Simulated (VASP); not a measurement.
# PtS2 in VASP: notebook, part 2 of 2

VASP 6.6.1.

## 3. Single point, PBE (strain -3.0%)

File INCAR:

```
PREC = Accurate
ENCUT = 520
EDIFF = 1E-6
ISMEAR = -1
SIGMA = 0.02
LREAL = False
LASPH = True
NELM = 60
ALGO = Normal
ISIF = 2
LWAVE = False
LCHARG = False
LDIPOL = True
IDIPOL = 3
DIPOL = 0.5 0.5 0.303
GGA = PE
NBANDS = 18
```

File KPOINTS:

```
regular mesh
0
Gamma
  12 12 1
```

File POSCAR:

```
PtS2
1.0
    3.4318631298      0.0000000000      0.0000000000
   -1.7159315649      2.9720806527      0.0000000000
    0.0000000000      0.0000000000     29.6849614792
Pt S
1 2
Direct
    0.0000000000      0.0000000000      0.3031838194
    0.3333333333      0.6666666667      0.3469416179
    0.6666666667      0.3333333333      0.2594260209
```

Potentials or basis: VASP PAW PBE potentials, release 64 (Pt, S).

On the command line:

```
$ cat potpaw_PBE.64/Pt/POTCAR potpaw_PBE.64/S/POTCAR > POTCAR
$ mpirun -np 1 vasp_std > vasp.out
```

OUTCAR:

```text
PREC = Accurate
   ENCUT = 520
   EDIFF = 1E-6
   ISMEAR = -1
   LREAL = False
   LASPH = True
   NELM = 60
   ISIF = 2
   GGA = PE

 ion  position               nearest neighbor table
   1  0.000  0.000  0.303-   3 2.37   2 2.37   3 2.37   2 2.37   3 2.37   2 2.37
   2  0.333  0.667  0.347-   1 2.37   1 2.37   1 2.37
   3  0.667  0.333  0.259-   1 2.37   1 2.37   1 2.37

  LATTYP: Found a hexagonal cell.
 ALAT       =     3.4318631298
 C/A-ratio  =     8.6498092600

  Lattice vectors:

 A1 = (   3.4318631298,   0.0000000000,   0.0000000000)
 A2 = (  -1.7159315649,   2.9720806527,   0.0000000000)
 A3 = (   0.0000000000,   0.0000000000,  29.6849614792)

Analysis of symmetry for initial positions (statically):
=====================================================================
 Subroutine PRICEL returns:
 Original cell was already a primitive cell.

 Routine SETGRP: Setting up the symmetry group for a
 hexagonal supercell.

 Subroutine GETGRP returns: Found 12 space group operations
 (whereof  6 operations were pure point group operations)
 out of a pool of 24 trial point group operations.

[... 167 lines left out ...]
 cond. band min:      -2.2449298923   @ k =   0.2500   0.2500   0.0000
 fundamental gap:      1.7995160152
 Fermi energy:        -3.5488926407

 k-point     1 :       0.0000    0.0000    0.0000
  band No.  band energies     occupation
      1     -18.3290      2.00000
      2     -16.2055      2.00000
      3      -9.7412      2.00000
      4      -9.6185      2.00000
      5      -9.6185      2.00000
      6      -7.0540      2.00000
[... 376 lines left out ...]
      5      -9.4774      2.00000
      6      -7.6872      2.00000
[... 10 lines left out ...]
     17       5.5517      0.00000
     18       5.9883      0.00000

------------------------ aborting loop because EDIFF is reached ----------------------------------------

 vacuum level on the upper side and lower side of the slab       (xc-potential included)        -0.024        -0.024

  FORCE on cell =-STRESS in cart. coord.  units (eV):
  Direction    XX          YY          ZZ          XY          YZ          ZX
  --------------------------------------------------------------------------------------
  -------------------------------------------------------------------------------------
  Total        3.2665504      3.2665504      0.2838209      0.0000000      0.0000000     -0.0000000
  in kB       17.2851404     17.2851404      1.5018547      0.0000000      0.0000000     -0.0000000
  external PRESSURE =      12.0240452 kB  Pullay stress =       0.0000000 kB

 VOLUME and BASIS-vectors are now :
 -----------------------------------------------------------------------------
  energy-cutoff  :      520.00
  volume of cell :      302.78
      direct lattice vectors                 reciprocal lattice vectors
     3.431863130  0.000000000  0.000000000     0.291386912  0.168232312  0.000000000
    -1.715931565  2.972080653  0.000000000     0.000000000  0.336464624  0.000000000
     0.000000000  0.000000000 29.684961479     0.000000000  0.000000000  0.033687091

 POSITION                                       TOTAL-FORCE (eV/Angst)
 -----------------------------------------------------------------------------------
      0.00000      0.00000      9.00000        -0.000000     -0.000000      0.000000
     -0.00000      1.98139     10.29895         0.000000      0.000000      0.129239
      1.71593      0.99069      7.70105        -0.000000      0.000000     -0.129239
 -----------------------------------------------------------------------------------
    total drift:                               -0.000000      0.000000      0.000004

  FREE ENERGIE OF THE ION-ELECTRON SYSTEM (eV)
  ---------------------------------------------------
  free  energy   TOTEN  =       -15.3357091441 eV

  energy  without entropy=      -15.3357091441  energy(sigma->0) =      -15.33570914

 vacuum level on the upper side and lower side of the slab         2.191         2.192
```

OSZICAR:

```text
N       E                     dE             d eps       ncg     rms          rms(c)
DAV:   1     0.176108173989E+03    0.17611E+03   -0.70122E+03   684   0.866E+02
DAV:   2     0.287496744313E+01   -0.17323E+03   -0.16361E+03  1104   0.162E+02
DAV:   3    -0.163172058852E+02   -0.19192E+02   -0.18856E+02   874   0.667E+01
[... 14 lines left out ...]
DAV:  18    -0.153357502080E+02    0.41290E-04   -0.26343E-05   880   0.241E-02    0.168E-01
DAV:  19    -0.153357251641E+02    0.25044E-04   -0.19115E-05   854   0.207E-02    0.106E-01
DAV:  20    -0.153357128905E+02    0.12274E-04   -0.89984E-06   922   0.139E-02    0.617E-02
DAV:  21    -0.153357097158E+02    0.31747E-05   -0.19831E-06   776   0.689E-03    0.407E-02
DAV:  22    -0.153357091441E+02    0.57173E-06   -0.14375E-06   618   0.603E-03
   1 F= -.15335709E+02 E0= -.15335709E+02  d E =-.235285E-11
```

It took 1.7 min on 1 thread of AMD EPYC 9R45 (Zen 5), shared host; peak memory 0.43 GiB.

Results:

```
Free energy            : -15.3357 eV
Largest force          : 0.129 eV/Å
Band gap on the k mesh : 1.80 eV, indirect (least direct gap 2.03 eV)
```

Forces on the atoms (eV/Å):
```
Pt   0.000  0.000  0.000
S    0.000  0.000  0.129
S    0.000  0.000 -0.129
```

Levels at points of the mesh, in eV from the valence-band top:
```tsv
k point	band 8	band 9	band 10	band 11	band 12	band 13	band 14	band 15
(0.00, 0.00, 0.00)	-1.08	-0.98	-0.09	-0.09	3.32	3.32	5.45	5.78
(0.50, 0.00, 0.00)	-2.08	-1.78	-1.69	-1.58	3.07	3.10	5.48	6.64
```

Caveat: the cell differs from its parent crystal (strain -3.0%); spin-orbit coupling is left out, which moves the levels of the heavy elements.
